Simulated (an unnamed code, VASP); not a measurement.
## Two plane-wave programs on Ag

File INCAR:

```
ALGO = Normal
EDIFF = 1E-6
EDIFFG = -0.001
ENCUT = 600
IBRION = 2
ISIF = 3
ISMEAR = -1
LASPH = True
LCHARG = False
LREAL = False
LWAVE = False
NELM = 80
NSW = 80
PREC = Accurate
SIGMA = 0.15
```

KPOINTS

```
k-points
0
Gamma
  16 16 16
```

Contents of POSCAR:

```
Ag
1.0
    0.0000000000      2.0009086904      2.0009086904
    2.0009086904      0.0000000000      2.0009086904
    2.0009086904      2.0009086904      0.0000000000
Ag
1
Direct
    0.0000000000      0.0000000000      0.0000000000
```

Input for the unnamed code:

```yaml
crystal:
  lattice:
    - [0.0, 2.0009086906, 2.0009086906]
    - [2.0009086906, 0.0, 2.0009086906]
    - [2.0009086906, 2.0009086906, 0.0]
  atoms:
    - { symbol: Ag, position: [0.0, 0.0, 0.0] }
basis:
  ecutwfc: 420
kpoints:
  mp_grid: { grid: [16, 16, 16] }
hamiltonian:
  xc: lda
  pseudopotentials: { kind: paw, paw: { folder: soft_1 } }
scf:
  occupations: { method: fermi_dirac, width: 0.15 }
output:
  forces: true
  stress: true
  eigenvalues: true
  write_density: true
  write_potential: true
  elf: true
  volumetric_format: npy
relax:
  adjacent_minimum: "off"
  f_tol: 0.001
  max_steps: 60
  cell: { stress_tol: 0.01 }
```

Alike in both runs: task relaxation of cell and atoms; functional LDA; k mesh 16 × 16 × 16; occupations fermi-dirac, width 0.15 eV; no spin polarisation.

|  | VASP | unnamed code |
| --- | --- | --- |
| version | VASP 6.6.1 | unnamed code |
| potentials or method | VASP PAW LDA potentials, release 64 (Ag), cutoff 600 eV | scalar-relativistic, plane waves, PAW |
| valence electrons in the cell | 11 | 19 |

The unnamed code gave:

```
gap on the k mesh at the Fermi level, each at its own relaxed structure (eV) : none
relaxed volume (Å³/atom)                                                     : 16.03
relaxed cell length with the largest relative difference (Å)                 : 2.830
```

Task: Which values does VASP return?

Result: gap on the k mesh at the Fermi level, each at its own relaxed structure (eV): none; relaxed volume (Å³/atom): 16.04; relaxed cell length with the largest relative difference (Å): 2.831.

LDA's correlation is that of Perdew and Zunger in VASP and of Perdew and Wang (1992) in the unnamed code. A gap of «none» marks a metal or a gap that the smearing closes. VASP's potentials hold 11 valence electrons a cell and the unnamed code's 19, so a difference there can come from the potentials and not from the codes.

Cost of the runs:

- unnamed code: 1.2 s of wall time on 4 threads of an Intel Xeon 6975P-C (Granite Rapids), started by `dft run input.yaml --threads 4 --pin off --max-ram 10240MiB --backend cpu --events-out ev --progress --plain --runs-dir out`.

Each time is that of a single run on a shared host, so it is rough. The unnamed code's time covers its whole relaxation, of 4 steps. The unnamed code was a development build. These times show the scale of the cost.
